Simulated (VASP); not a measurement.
Here is a VASP 6.6.1 calculation.

INCAR

```
  PREC = Accurate
  ENCUT = 500
  EDIFF = 1E-6
  ISMEAR = -1
  SIGMA = 0.3
  LREAL = False
  LASPH = True
  NELM = 200
  ALGO = Normal
  ISIF = 2
  LWAVE = False
  LCHARG = False
  GGA = PE
  NBANDS = 13
  GGA_COMPAT = False
  LMAXMIX = 6
```

Contents of KPOINTS:

```
Automatic mesh
0
Gamma
  1 1 1
```

Contents of POSCAR:

```
LaH
1.0
    4.2000000000      0.0000000000      0.0000000000
    0.0000000000      4.2000000000      0.0000000000
    0.0000000000      0.0000000000      4.2000000000
La H
1 1
Direct
    0.0000000000      0.0000000000      0.0000000000
    0.2816229596      0.1689737758      0.1267303318
```

Potentials or basis: VASP PAW PBE potentials, release 64 (La, H).

Command:

```bash
$ cat potpaw_PBE.64/La/POTCAR potpaw_PBE.64/H/POTCAR > POTCAR
$ mpirun -np 1 vasp_gam > vasp.out
```

**Question.** Predict the largest force.

**Answer.** 10.748 eV/Å.

**Question.** Predict the pressure.

**Answer.** 7.1 GPa.

Forces in eV/Å, atoms in the order of the input:
```
La  -10.221  -2.859  -1.695
H    10.221   2.859   1.695
```

Caveat: the k points lie up to 1.50 Å⁻¹ apart, too coarse for converged energies, forces and pressures; so wide a smearing shifts energies and pressures; forces of over 1 eV/Å act on the atoms, so gaps and moduli don't describe the material at rest.

Timing: the PBE single point behind this (2 atoms in its input) took 12 s of wall time on one MPI rank of Intel Xeon 8481C. The host was shared with other jobs.
